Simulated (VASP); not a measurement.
A run of VASP 6.6.1 is set up as follows.

Contents of INCAR:

```
SYSTEM = KCoF3
  ALGO = Normal
  EDIFF = 1E-6
  ENCUT = 700
  GGA_COMPAT = .FALSE.
  ISIF = 2
  ISMEAR = -1
  ISPIN = 2
  LASPH = .TRUE.
  LCHARG = .FALSE.
  LDAU = .TRUE.
  LDAUJ = 0 0 0
  LDAUL = -1 -1 2
  LDAUPRINT = 1
  LDAUTYPE = 2
  LDAUU = 0 0 3.32
  LMAXMIX = 4
  LORBIT = 11
  LREAL = .FALSE.
  LWAVE = .FALSE.
  MAGMOM = 0 0 0 0 3
  NBANDS = 36
  NELM = 200
  PREC = Accurate
  SIGMA = 0.1
```

KPOINTS

```
k-points
0
G
  5 5 5
  0 0 0
```

POSCAR

```
KCoF3
1.0
    4.0710000000      0.0000000000      0.0000000000
    0.0000000000      4.0710000000      0.0000000000
    0.0000000000      0.0000000000      4.0710000000
K F Co
1 3 1
Direct
    0.0000000000      0.0000000000      0.0000000000
    0.0000000000      0.5000000000      0.5000000000
    0.5000000000      0.0000000000      0.5000000000
    0.5000000000      0.5000000000      0.0000000000
    0.5000000000      0.5000000000      0.5000000000
```

Potentials or basis: VASP PAW LDA potentials, release 64 (K_sv, F, Co_sv).

Command:

```console
$ cat potpaw_LDA.64/K_sv/POTCAR potpaw_LDA.64/F/POTCAR potpaw_LDA.64/Co_sv/POTCAR > POTCAR
$ mpirun -np 1 vasp_std > vasp.out
```

(1) Estimate the site moments.

(2) What does it give for the pressure?

(3) Estimate the band gap on the k mesh.

(4) Estimate the net moment.

Answers

(1) K -0.00; F +0.08; Co +2.70 μB.

(2) -7.3 GPa.

(3) zero (filled and empty bands overlap).

(4) 3.00 μB per cell.

Caveat: the cell stands under tension; a cell with one magnetic atom can't hold antiferromagnetic order, which such compounds often take.

The LDA+U single point behind this (5 atoms in its input) needed 50 s (wall time) on one MPI rank of Intel Xeon Platinum 8488C (Sapphire Rapids). The host was shared with other jobs, which can slow a run.
